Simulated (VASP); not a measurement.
As, 2 atoms in the cell. The cell holds a sheet with vacuum, 2 atoms: a = 3.605 Å, b = 3.605 Å, c = 26.600 Å, α = 90.00°, β = 90.00°, γ = 120.00°. 

```yaml
Program: VASP 6.6.1
Task: single point
Functional: PBE
Potentials_or_basis: VASP PAW PBE potentials, release 64 (As)
Cutoff: 400 eV
k_mesh: 12 × 12 × 1
Occupations: gaussian, width 0.03 eV
Spin: no spin polarisation
Dipole_correction: yes
Further_INCAR_settings: ALGO = Normal; EDIFF = 1e-06; NBANDS = 12; NELMDL = -8
```

Potentials or basis: VASP PAW PBE potentials, release 64 (As).

Command:

```sh
$ cat potpaw_PBE.64/As/POTCAR > POTCAR
$ mpirun -np 1 vasp_std > vasp.out
```

Hardware: 1 thread of Intel Xeon 8481C (shared host).

**Question.** How long does it take, and how much memory?

**Answer.** Wall time 52 s on 1 thread of Intel Xeon 8481C, with other jobs on the host, peak memory 0.3 GiB. Counts: scf iterations 21, k points 19.
